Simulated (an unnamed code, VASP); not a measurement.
La3N in VASP and in the unnamed code

File INCAR:

```
ALGO = Normal
EDIFF = 1E-6
EDIFFG = -0.04
ENCUT = 600
GGA = PE
IBRION = 2
ISIF = 3
ISMEAR = 0
LASPH = T
LCHARG = F
LREAL = F
LWAVE = F
NELM = 60
NSW = 90
PREC = Accurate
SIGMA = 0.1
```

KPOINTS

```
k-points
0
Gamma
  4 4 4
```

POSCAR

```
La3N
1.0
    4.6510138065      0.0000000000      0.0000000000
    0.0000000000      4.6510138065      0.0000000000
    0.0000000000      0.0000000000      6.8248668045
La N
3 1
Direct
    0.5000000000      0.0000000000      0.1002492563
    0.0000000000      0.5000000000      0.1002492563
    0.5000000000      0.5000000000      0.6498894305
    0.5000000000      0.5000000000      0.9789767370
```

Input for the unnamed code:

```yaml
crystal:
  lattice:
    - [4.6510138065, 0.0, 0.0]
    - [0.0, 4.6510138065, 0.0]
    - [0.0, 0.0, 6.8248668045]
  atoms:
    - { symbol: La, position: [0.5, 0.0, 0.1002492563] }
    - { symbol: La, position: [0.0, 0.5, 0.1002492563] }
    - { symbol: La, position: [0.5, 0.5, 0.6498894305] }
    - { symbol: "N", position: [0.5, 0.5, 0.978976737] }
basis:
  ecutwfc: 420
kpoints:
  mp_grid: { grid: [4, 4, 4] }
hamiltonian:
  xc: pbe
scf:
  occupations: { method: gaussian, width: 0.1 }
  lower_state_search: "off"
output:
  forces: true
  stress: true
  eigenvalues: true
relax:
  adjacent_minimum: "off"
  f_tol: 0.04
  max_steps: 70
  cell: { stress_tol: 0.4 }
```

Alike in both runs: task relaxation of cell and atoms; functional PBE; k mesh 4 × 4 × 4; occupations gaussian, width 0.1 eV; no spin polarisation.

|  | VASP | unnamed code |
| --- | --- | --- |
| version | VASP 6.6.1 | unnamed code |
| potentials or method | VASP PAW PBE potentials, release 64 (La, N) | scalar-relativistic, plane waves, PAW |
| plane-wave cutoff (eV) | 600 | 420 |
| valence electrons in the cell | 38 | 38 |

The unnamed code gave:

| Property | Result |
| --- | --- |
| gap on the k mesh at the Fermi level, each at its own relaxed structure (eV) | none |
| relaxed volume (Å³/atom) | 37.13 |
| relaxed length of the cell vector where the two differ most in proportion (Å) | 4.691 |

Problem. Estimate VASP's values.

Solution. gap on the k mesh at the Fermi level, each at its own relaxed structure (eV): none; relaxed volume (Å³/atom): 36.97; relaxed length of the cell vector where the two differ most in proportion (Å): 4.678.

A gap of «none» marks a metal or a gap that the smearing closes.

Neither program's run includes spin-orbit coupling.

Run times:

- unnamed code: 23 s of wall time on 1 thread of an Arm Neoverse V2, started by `dft run input.yaml --threads 1 --pin off --max-ram 2560MiB --backend cpu --events-out ev --progress --plain --runs-dir out`.

Each time is that of a single run on a host shared with other jobs, which can slow it. The unnamed code's time covers its whole relaxation, of 4 steps. The unnamed code was a development build. These times show the scale of the cost.
